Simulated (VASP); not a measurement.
# Ca2S3 (P-3m1) in VASP: further runs

Ca2S3 is run at these levels: PBE; tasks: single point, relaxation of cell and atoms.

Program: VASP 6.6.1. These are calculated values, not measurements. Logs are shortened: lines on timing, memory, paths and dates and some standing lists are left out, and cuts for length are marked.

### 1 The cell of the first run

The structure is trigonal, space group P-3m1 (No. 164). The conventional cell has a = 4.898 Å, b = 4.898 Å, c = 5.730 Å, α = 90.00°, β = 90.00°, γ = 120.00°. Within 3.8 Å of Ca (site symmetry 3m) lie 8 S at 2.81 to 3.10 Å and 3 Ca at 3.80 Å. Within 4.1 Å of S (site symmetry -3m) lie 6 Ca at 3.10 Å and 6 S at 3.27 Å. Within 3.8 Å of S (site symmetry 3m) lie 5 Ca at 2.81 to 2.92 Å and 6 S at 3.27 to 3.73 Å.

### 2 Single point, PBE

INCAR

```
PREC = Accurate
ENCUT = 520
EDIFF = 1E-6
ISMEAR = 0
SIGMA = 0.1
LREAL = F
LASPH = T
NELM = 80
ALGO = Fast
ISIF = 2
LWAVE = F
LCHARG = T
GGA = PE
LELF = T
LVHAR = T
NBANDS = 27
```

KPOINTS

```
regular mesh
0
Gamma
  6 6 4
```

POSCAR

```
Ca2S3
1.0
    4.8983780784      0.0000000000      0.0000000000
   -2.4491890392      4.2421198532      0.0000000000
    0.0000000000      0.0000000000      5.7298487418
Ca S
2 3
Direct
    0.3333333333      0.6666666667      0.2209282558
    0.6666666667      0.3333333333      0.7790717442
    0.0000000000      0.0000000000      0.0000000000
    0.3333333333      0.6666666667      0.7118609964
    0.6666666667      0.3333333333      0.2881390036
```

Potentials or basis: VASP PAW PBE potentials, release 64 (Ca_sv, S).

Command:

```console
$ cat potpaw_PBE.64/Ca_sv/POTCAR potpaw_PBE.64/S/POTCAR > POTCAR
$ mpirun -np 1 vasp_std > vasp.out
```

OUTCAR:

```text
PREC = Accurate
   ENCUT = 520
   EDIFF = 1E-6
   ISMEAR = 0
   LREAL = F
   LASPH = T
   NELM = 80
   ISIF = 2
   GGA = PE

 ion  position               nearest neighbor table
   1  0.333  0.667  0.221-   4 2.81   5 2.85   5 2.85   5 2.85   4 2.92
   2  0.667  0.333  0.779-   5 2.81   4 2.85   4 2.85   4 2.85   5 2.92
   3  0.000  0.000  0.000-
   4  0.333  0.667  0.712-   1 2.81   2 2.85   2 2.85   2 2.85   1 2.92
   5  0.667  0.333  0.288-   2 2.81   1 2.85   1 2.85   1 2.85   2 2.92

  LATTYP: Found a hexagonal cell.
 ALAT       =     4.8983780784
 C/A-ratio  =     1.1697440765

  Lattice vectors:

 A1 = (   4.8983780784,   0.0000000000,   0.0000000000)
 A2 = (  -2.4491890392,   4.2421198532,   0.0000000000)
 A3 = (   0.0000000000,   0.0000000000,   5.7298487418)

Analysis of symmetry for initial positions (statically):
=====================================================================
 Subroutine PRICEL returns:
 Original cell was already a primitive cell.

 Routine SETGRP: Setting up the symmetry group for a
 hexagonal supercell.

 Subroutine GETGRP returns: Found 12 space group operations
 (whereof 12 operations were pure point group operations)
 out of a pool of 24 trial point group operations.

The static configuration has the point symmetry D_3d.

Analysis of symmetry for dynamics (positions and initial velocities):
=====================================================================
 Subroutine PRICEL returns:
 Original cell was already a primitive cell.

 Routine SETGRP: Setting up the symmetry group for a
 hexagonal supercell.

 Subroutine GETGRP returns: Found 12 space group operations
 (whereof 12 operations were pure point group operations)
 out of a pool of 24 trial point group operations.

The dynamic configuration has the point symmetry D_3d.

 Subroutine INISYM returns: Found 12 space group operations
 (whereof 12 operations are pure point group operations),
 and found     1 'primitive' translations

----------------------------------------------------------------------------------------

                                     Primitive cell

  volume of cell :     119.0634

[... 88 lines left out ...]
   LNONCOLLINEAR =      F non collinear calculations
   LSORBIT =      F    spin-orbit coupling
   LASPH  =      T    aspherical Exc in radial PAW
   ENCUT  =  520.0 eV  38.22 Ry    6.18 a.u.   9.11  9.11 10.65*2*pi/ulx,y,z
   NELM   =     80;   NELMIN=  2; NELMDL= -5     # of ELM steps
   EDIFF  = 0.1E-05   stopping-criterion for ELM
   LREAL  =      F    real-space projection
   EDIFFG = 0.1E-04   stopping-criterion for IOM
   NSW    =      0    number of steps for IOM
   IBRION =     -1    ionic relax: 0-MD 1-quasi-New 2-CG
   NFREE  =      0    steps in history (QN), initial steepest desc. (CG)
   ISIF   =      2    stress and relaxation
   ISYM   =      2    0-nonsym 1-usesym 2-fastsym
   POTIM  = 0.5000    time-step for ionic-motion
   TEBEG  =    0.0;   TEEND  =   0.0 temperature during run
   PSTRESS=    0.0 pullay stress
   NELECT =      38.0000    total number of electrons
   NUPDOWN=      -1.0000    fix difference up-down
   EMIN   =  10.00;   EMAX   =-10.00  energy-range for DOS
   EFERMI =   0.00;   METHOD = LEGACY
   ISMEAR =     0;   SIGMA  =   0.10  broadening in eV -4-tet -1-fermi 0-gaus
   EFERMI_NEDOS =   21; number of points for ismear=-14 and -15
   IALGO  =     68    algorithm
   IMIX   =      4    mixing-type and parameters
     AMIX     =   0.40;   BMIX     =  1.00
     AMIX_MAG =   1.60;   BMIX_MAG =  1.00
  volume/ion in A,a.u.               =      23.81       160.70
  Fermi-wavevector in a.u.,A,eV,Ry     =   1.118776  2.114181 17.029872  1.251660
  Thomas-Fermi vector in A             =   2.255410
   LORBIT       =      0    0 simple, 1 ext, 2 COOP (PROOUT), +10 PAW based schemes
   GGA     = PE    functional components
   LHFCALC =     F    Hartree Fock is set to
   AEXX    =    0.0000 exact exchange contribution
   IVDW    =     0    specifies the selected vdW correction
   LEPSILON=     F    determine dielectric tensor
   LRPA    =     F    only Hartree local field effects (RPA)
 non-spin polarized calculation
 RMM-DIIS sequential band-by-band and
 Gauss-broadening in eV      SIGMA  =   0.10
  energy-cutoff  :      520.00
  volume of cell :      119.06
 maximum number of plane-waves:      3228
   NGX = 19   NGY = 19   NGZ = 21

 number of electron      37.9999995 magnetization

 Free energy of the ion-electron system (eV)
  ---------------------------------------------------
  ext. energy  EPLUGINS =         0.00000000
  ---------------------------------------------------
  free energy    TOTEN  =       -22.41178676 eV

  energy without entropy =      -22.37043851  energy(sigma->0) =      -22.39111264

 E-fermi :   2.6780     XC(G=0):  -9.0947

 val. band max:        2.6423612099   @ k =  -0.1667   0.5000   0.2500
 cond. band min:       2.6850236493   @ k =   0.3333   0.1667   0.0000
 fundamental gap:      0.0426624394
 Fermi energy:         2.6780479138

 k-point     1 :       0.0000    0.0000    0.0000
  band No.  band energies     occupation
      1     -36.8994      2.00000
      2     -36.8850      2.00000
      3     -17.9832      2.00000
      4     -17.9452      2.00000
      5     -17.9452      2.00000
      6     -17.9018      2.00000
[... 709 lines left out ...]
     26       8.4945      0.00000
     27       8.5078      0.00000

------------------------ aborting loop because EDIFF is reached ----------------------------------------

  FORCE on cell =-STRESS in cart. coord.  units (eV):
  Direction    XX          YY          ZZ          XY          YZ          ZX
  --------------------------------------------------------------------------------------
  -------------------------------------------------------------------------------------
  Total        0.0376613      0.0376613      0.0329999     -0.0000000     -0.0000000      0.0000000
  in kB        0.5067889      0.5067889      0.4440637     -0.0000000     -0.0000000      0.0000000
  external PRESSURE =       0.4858805 kB  Pullay stress =       0.0000000 kB

 VOLUME and BASIS-vectors are now :
 -----------------------------------------------------------------------------
  energy-cutoff  :      520.00
  volume of cell :      119.06
      direct lattice vectors                 reciprocal lattice vectors
     4.898378078  0.000000000  0.000000000     0.204149207  0.117865600  0.000000000
    -2.449189039  4.242119853  0.000000000     0.000000000  0.235731199  0.000000000
     0.000000000  0.000000000  5.729848742     0.000000000  0.000000000  0.174524677

 POSITION                                       TOTAL-FORCE (eV/Angst)
 -----------------------------------------------------------------------------------
     -0.00000      2.82808      1.26589         0.000000      0.000000      0.009482
      2.44919      1.41404      4.46396        -0.000000     -0.000000     -0.009482
      0.00000      0.00000      0.00000         0.000000      0.000000      0.000000
     -0.00000      2.82808      4.07886         0.000000      0.000000      0.018732
      2.44919      1.41404      1.65099        -0.000000     -0.000000     -0.018732
 -----------------------------------------------------------------------------------
    total drift:                               -0.000000      0.000000      0.000000

  FREE ENERGIE OF THE ION-ELECTRON SYSTEM (eV)
  ---------------------------------------------------
  free  energy   TOTEN  =       -22.4117867636 eV

  energy  without entropy=      -22.3704385118  energy(sigma->0) =      -22.39111264
```

stdout:

```text
POSCAR found type information on POSCAR CaS
 POSCAR found :  2 types and       5 ions
 scaLAPACK will be used
 LDA part: xc-table for (Slater+PW92), standard interpolation
 POSCAR, INCAR and KPOINTS ok, starting setup
 FFT: planning ... GRIDC
 FFT: planning ... GRID_SOFT
 FFT: planning ... GRID
 WAVECAR not read
 entering main loop
WARNING in EDDRMM: call to ZHEGV failed, returncode =   6  3     22
WARNING in EDDRMM: call to ZHEGV failed, returncode =   8  4     16
```

Run time: 2 min. Hardware: 1 thread of Oxide Virtual Turin-like, shared host; peak memory 0.23 GiB.

What came out:

```yaml
Free_energy: -22.4118 eV
Pressure: 0.0 GPa
Largest_force: 0.019 eV/Å
Band_gap_on_the_k_mesh: zero (bands 19 and 20 overlap by 0.88 eV)
```

Forces on the atoms (eV/Å):
```
Ca   0.000  0.000  0.009
Ca   0.000  0.000 -0.009
S    0.000  0.000  0.000
S    0.000  0.000  0.019
S    0.000  0.000 -0.019
```

### 3 Relaxation of cell and atoms, PBE

This run uses another cell than the first one, of 23.38 Å³/atom.

INCAR

```
PREC = Accurate
ENCUT = 600
EDIFF = 1E-6
ISMEAR = 0
SIGMA = 0.1
LREAL = False
LASPH = True
NELM = 80
ALGO = Normal
ISIF = 3
LWAVE = False
LCHARG = False
GGA = PE
IBRION = 2
NSW = 90
EDIFFG = -0.04
```

KPOINTS is that of step 2.

POSCAR

```
Ca2S3
1.0
    4.4270677623      0.0000000000      0.0000000000
   -2.2135338811      3.8339531464      0.0000000000
    0.0000000000      0.0000000000      6.8877983205
Ca S
2 3
Direct
    0.3333333333      0.6666666667      0.2450000000
    0.6666666667      0.3333333333      0.7550000000
    0.0000000000      0.0000000000      0.0000000000
    0.3333333333      0.6666666667      0.6450000000
    0.6666666667      0.3333333333      0.3550000000
```

Potentials or basis: VASP PAW PBE potentials, release 64 (Ca_sv, S).

Command:

```console
$ cat potpaw_PBE.64/Ca_sv/POTCAR potpaw_PBE.64/S/POTCAR > POTCAR
$ mpirun -np 1 vasp_std > vasp.out
```

Run time: 24 min. Hardware: 1 thread of Oxide Virtual Turin-like, shared host; peak memory 0.28 GiB.

The run converged. Its results:

| Property | Result |
| --- | --- |
| Free energy | -22.4097 eV |
| Relaxed volume | 23.92 Å³/atom |
| Relaxed cell | a = 4.906 Å, b = 4.906 Å, c = 5.737 Å, α = 90.00°, β = 90.00°, γ = 120.00° |
| Space group after relaxing (to 0.1 Å) | P-3m1 (No. 164) |
| Energy gained by relaxing | 77.5 meV/atom |
| Ionic steps | 34 |
| Pressure after relaxing | -0.1 GPa |
| Largest force after relaxing | 0.005 eV/Å |
| Band gap on the k mesh | zero (bands 19 and 20 overlap by 0.87 eV) |

Forces on the atoms (eV/Å):
```
Ca   0.000  0.000 -0.005
Ca   0.000  0.000  0.005
S    0.000  0.000  0.000
S    0.000  0.000 -0.004
S    0.000  0.000  0.004
```

Step by step:
```csv
step,energy change (eV),largest force (eV/Å),pressure (GPa),volume (Å³)
1,0.0000,0.9337,3.59,116.91
2,-0.1473,0.4307,-0.65,126.00
3,-0.1475,0.4166,-0.77,126.30
4,-0.1772,0.3432,-0.59,125.15
5,-0.2262,0.1171,0.17,121.74
6,-0.2288,0.0483,0.45,120.73
7,-0.2354,0.0612,-0.33,122.15
8,-0.2354,0.0600,-0.32,122.13
9,-0.2414,0.0690,-0.18,121.30
10,-0.2479,0.1302,0.14,119.79
11,-0.2379,0.3500,1.05,116.61
12,-0.2487,0.1714,0.30,119.13
13,-0.2530,0.1993,0.18,119.24
14,-0.2636,0.2960,-0.13,119.46
15,-0.2740,0.5555,-0.35,119.48
16,-0.2757,0.5627,-0.36,119.48
17,-0.2803,0.5843,-0.36,119.48
18,-0.2863,0.6203,-0.32,119.44
19,-0.2663,0.6236,0.09,119.22
20,-0.2847,0.6346,-0.29,119.43
21,-0.2928,0.6028,-0.26,119.35
22,-0.3135,0.5036,-0.17,119.10
23,-0.3357,0.2788,0.13,118.59
24,-0.3365,0.2076,0.25,118.45
25,-0.3466,0.1853,0.12,118.68
26,-0.3654,0.1808,-0.22,119.37
27,-0.3614,0.1652,-0.63,120.66
28,-0.3698,0.1762,-0.46,119.94
29,-0.3740,0.1469,-0.12,119.17
30,-0.3761,0.1064,0.34,118.12
31,-0.3798,0.0627,0.23,118.42
32,-0.3834,0.1159,-0.01,119.11
33,-0.3853,0.0861,-0.05,119.24
34,-0.3875,0.0050,-0.11,119.58
```

Final structure:
```xyz
5
Lattice="4.9059 0.0000 0.0000 -2.4529 4.2486 0.0000 0.0000 0.0000 5.7373" Properties=species:S:1:pos:R:3 pbc="T T T"
Ca    0.0000    2.8324    1.2765
Ca    2.4529    1.4162    4.4608
S    -2.4529    4.2486    0.0000
S     0.0000    2.8324    4.0964
S     2.4529    1.4162    1.6409
```

Levels at points of the mesh, in eV from the Fermi level:
| k point | band 17 | band 18 | band 19 | band 20 | band 21 | band 22 |
| --- | --- | --- | --- | --- | --- | --- |
| (0.00, 0.00, 0.00) | -1.53 | -0.24 | 0.00 | 0.00 | 3.43 | 3.43 |
| (0.50, 0.00, 0.00) | -0.97 | -0.67 | -0.61 | 0.71 | 3.40 | 3.86 |
| (0.00, 0.00, 0.50) | -1.59 | -1.25 | -0.45 | -0.45 | 4.63 | 4.63 |
| (0.50, 0.00, 0.50) | -1.15 | -0.30 | 0.07 | 0.11 | 4.66 | 5.00 |

Caveat: a cell axis changed by over 15 % at a fixed basis, so the end point is rough.

### 4 Single point, PBE

INCAR

```
  ALGO = Fast
  EDIFF = 1E-6
  ENCUT = 520
  GGA = PE
  ISIF = 2
  ISMEAR = 0
  LASPH = True
  LCHARG = False
  LREAL = False
  LWAVE = False
  NBANDS = 27
  NELM = 80
  PREC = Accurate
  SIGMA = 0.1
```

KPOINTS

```
k-points
0
Gamma
  12 12 8
```

POSCAR

```
Ca2S3
1.0
    4.8964855557      0.0000000000      0.0000000000
   -2.4482427779      4.2404808805      0.0000000000
    0.0000000000      0.0000000000      5.7280344484
Ca S
2 3
Direct
    0.3333333333      0.6666666667      0.2224235371
    0.6666666667      0.3333333333      0.7775764629
    0.0000000000      0.0000000000      0.0000000000
    0.3333333333      0.6666666667      0.7132818085
    0.6666666667      0.3333333333      0.2867181915
```

Command:

```console
$ cat potpaw_PBE.64/Ca_sv/POTCAR potpaw_PBE.64/S/POTCAR > POTCAR
$ mpirun -np 1 vasp_std > vasp.out
```

Wall time 8.3 min (1 thread of Oxide Virtual Turin-like, shared host); peak memory 0.45 GiB.

It converged, with:

```
Free energy            : -22.4173 eV
Pressure               : 0.1 GPa
Largest force          : 0.009 eV/Å
Band gap on the k mesh : zero (bands 19 and 20 overlap by 0.88 eV)
```

Forces in eV/Å, atoms in the order of the input:
```
Ca   0.000  0.000 -0.009
Ca   0.000  0.000  0.009
S    0.000  0.000  0.000
S    0.000  0.000 -0.001
S    0.000  0.000  0.001
```

Levels at points of the mesh, in eV from the Fermi level:
```tsv
k point	band 17	band 18	band 19	band 20	band 21	band 22
(0.00, 0.00, 0.00)	-1.53	-0.23	0.01	0.01	3.43	3.43
(0.50, 0.00, 0.00)	-0.96	-0.68	-0.61	0.72	3.39	3.87
(0.00, 0.00, 0.50)	-1.59	-1.25	-0.45	-0.45	4.63	4.63
(0.50, 0.00, 0.50)	-1.15	-0.29	0.07	0.11	4.67	5.00
```

### 5 Overview

| task | cell | k mesh | cutoff (eV) | gap on the mesh (eV) | pressure (GPa) | largest force (eV/Å) |
| --- | --- | --- | --- | --- | --- | --- |
| single point | a = 4.898, b = 4.898, c = 5.730 Å, angles 90.0, 90.0, 120.0°, 5 atoms, atomic positions A | 6 × 6 × 4 | 520 | none | 0.0 | 0.02 |
| relaxation of cell and atoms | relaxed from a = 4.427, b = 4.427, c = 6.888 Å, angles 90.0, 90.0, 120.0°, 5 atoms, atomic positions B | 6 × 6 × 4 | 600 | none | -0.1 | - |
| single point | a = 4.896, b = 4.896, c = 5.728 Å, angles 90.0, 90.0, 120.0°, 5 atoms, atomic positions C | 12 × 12 × 8 | 520 | none | 0.1 | 0.01 |

Alike in all rows: level PBE; potentials or basis VASP PAW PBE potentials, release 64 (Ca_sv, S); no spin polarisation; smearing gaussian 0.1 eV.

Caveats: a cell axis changed by over 15 % at a fixed basis, so the end point is rough (at least some runs).

Absolute energies hang on the potentials; compare differences alone.

The gap in the log of VASP goes by the Fermi energy; the results here count the filled bands.